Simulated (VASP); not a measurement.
## GaN: single point with PBE+D3(BJ)

GaN, a slab with vacuum:

```
CELL_PARAMETERS angstrom
3.20666 0.00000 0.00000
-1.60333 2.77705 0.00000
0.00000 0.00000 17.50000
ATOMIC_POSITIONS crystal
Ga 0.33333 0.66667 0.25714
Ga 0.33333 0.66667 0.56000
N 0.66667 0.33333 0.25714
N 0.00000 0.00000 0.56000
```

```
Program                : VASP 6.6.1
Task                   : single point
Functional             : PBE
Dispersion             : D3(BJ)
Potentials or basis    : VASP PAW PBE potentials, release 64 (Ga_d, N)
Cutoff                 : 520 eV
k mesh                 : 9 × 9 × 1
Occupations            : gaussian, width 0.05 eV
Spin                   : no spin polarisation
Dipole correction      : yes
Further INCAR settings : ALGO = Normal; EDIFF = 1e-06; NBANDS = 26; NELMDL = -8
```

```json
{
  "Largest force": "0.031 eV/Å",
  "Band gap on the k mesh": "2.00 eV (least direct gap 2.30 eV)",
  "Dispersion energy per atom": "-0.101 eV"
}
```

Forces in eV/Å, atoms in the order of the input:
```
Ga   0.000  0.000  0.031
Ga   0.000  0.000 -0.031
N    0.000  0.000  0.007
N    0.000  0.000 -0.007
```

Levels at points of the mesh, in eV from the valence-band top:
| k point | band 15 | band 16 | band 17 | band 18 | band 19 | band 20 | band 21 | band 22 |
| --- | --- | --- | --- | --- | --- | --- | --- | --- |
| (0.00, 0.00, 0.00) | -0.30 | -0.30 | -0.30 | -0.30 | 2.00 | 2.41 | 4.73 | 5.22 |

Run time: 78 s on 1 thread of Intel(R) Xeon(R) Processor (Emerald Rapids), with other jobs on the host, peak memory 0.27 GiB.
